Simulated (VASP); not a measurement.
Runs of VASP 6.6.1 on Al2Cu. The structure is that of space group I4/mcm (No. 140), or close to it. The cells are those of the table. 

| cell | further INCAR settings | gap on the mesh (eV) | pressure (GPa) | largest force (eV/Å) |
| --- | --- | --- | --- | --- |
| a = 4.793 Å, angles 103.5, 103.5, 122.2°, 6 atoms | ALGO = Fast; EDIFF = 1e-07; NBANDS = 26 | none | 8.0 | 0.16 |
| a = 4.779 Å, angles 105.1, 105.1, 118.7°, 6 atoms | ALGO = Fast; EDIFF = 1e-06; NBANDS = 26 | none | (b) | 0.10 |
| a = 4.768 Å, angles 104.0, 104.0, 121.2°, 6 atoms | ALGO = Fast; EDIFF = 1e-06; NBANDS = 26 | none | 9.4 | 0.10 |
| a = 4.767 Å, angles 104.9, 104.9, 119.2°, 6 atoms | ALGO = Fast; EDIFF = 1e-07; NBANDS = 26 | none | 8.0 | 0.05 |
| a = 4.744 Å, angles 106.3, 106.3, 116.1°, 6 atoms | ALGO = Fast; EDIFF = 1e-06; NBANDS = 26 | none | 9.1 | 0.33 |
| a = 4.755 Å, angles 105.6, 105.6, 117.6°, 6 atoms | ALGO = Fast; EDIFF = 1e-06; NBANDS = 26 | none | 8.7 | 0.18 |
| a = 4.757 Å, angles 106.5, 106.5, 115.6°, 6 atoms | ALGO = Fast; EDIFF = 1e-06; NBANDS = 26 | none | 7.8 | 0.38 |
| a = 4.779 Å, angles 104.2, 104.2, 120.7°, 6 atoms | ALGO = Fast; EDIFF = 1e-06; NBANDS = 26 | none | (a) | 0.06 |

Alike in all rows: task single point; level PBEsol; potentials or basis VASP PAW PBE potentials, release 64 (Al, Cu); no spin polarisation; k mesh 10 × 10 × 10; cutoff (eV) 520; smearing gaussian 0.15 eV.

Fill in the values left out.

(a) 7.2; (b) 6.5.

Caveats: the PAW data sets were made with another functional, which shifts forces and pressure a little; the cell stands under pressure (at least some runs); the stress differs along the axes, from 6 to 12 GPa (at least some runs); the stress differs along the axes, from 2 to 9 GPa (at least some runs); the stress differs along the axes, from 1 to 13 GPa (at least some runs); the stress differs along the axes, from 3 to 12 GPa (at least some runs); the stress differs along the axes, from -0 to 12 GPa (at least some runs).

A gap of «none» marks levels without a gap at the run's occupations.

Cost: 8 timed runs behind this (PBEsol single point; inputs of 6 atoms) took 2.2 to 3 min of wall time each (median 2.6 min), on one MPI rank of Intel Xeon Platinum 8559C (Emerald Rapids). Launch command: `mpirun -np 1 vasp_std > vasp.out`. The hosts were shared with other jobs, which can slow a run.
